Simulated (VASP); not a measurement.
Wanted: the native input for a VASP 6.6.1 run.

* Task: single point
* Functional: PBE
* Potentials or basis: VASP PAW PBE potentials, release 64 (Ga_d, P)
* Cutoff: 500 eV
* k mesh: 4 × 4 × 4
* Occupations: gaussian, width 0.01 eV
* Spin: no spin polarisation
* Dipole correction: no
* Further INCAR settings: ALGO = Normal; EDIFF = 1e-06; NBANDS = 16

The structure of GaP lies in POSCAR:

```
GaP
1.0
   -0.0340674911      2.7253992887      2.7253992887
    2.7253992887     -0.0340674911      2.7253992887
    2.6913317976      2.6913317976      0.0000000000
Ga P
1 1
Direct
   -0.0016585569     -0.0016585569      0.0016585569
    0.2516585569      0.2516585569      0.2483414431
```

This cell differs from its parent crystal: shear xy strain -2.5%.

The input as run:

INCAR

```
SYSTEM = GaP
  PREC = Accurate
  ENCUT = 500
  EDIFF = 1E-6
  ISMEAR = 0
  SIGMA = 0.01
  LREAL = .FALSE.
  LASPH = .TRUE.
  NELM = 120
  ALGO = Normal
  ISIF = 2
  LWAVE = .FALSE.
  LCHARG = .FALSE.
  GGA = PE
  NBANDS = 16
  GGA_COMPAT = .FALSE.
```

KPOINTS

```
Automatic mesh
0
G
  4 4 4
  0 0 0
```

Potentials or basis: VASP PAW PBE potentials, release 64 (Ga_d, P).

Run with:

```bash
$ cat potpaw_PBE.64/Ga_d/POTCAR potpaw_PBE.64/P/POTCAR > POTCAR
$ mpirun -np 1 vasp_std > vasp.out
```

It gave:

| Item | Value |
| --- | --- |
| Pressure | 2.9 GPa |
| Largest force | 0.004 eV/Å |
| Band gap on the k mesh | 1.40 eV, indirect (least direct gap 1.69 eV) |

Caveat: the k points lie up to 0.50 Å⁻¹ apart; the cell differs from its parent crystal (shear xy strain -2.5%).

Run time: 5.3 s on 1 thread of Intel(R) Xeon(R) 6975P-C (Granite Rapids) (shared host), peak memory 0.15 GiB.
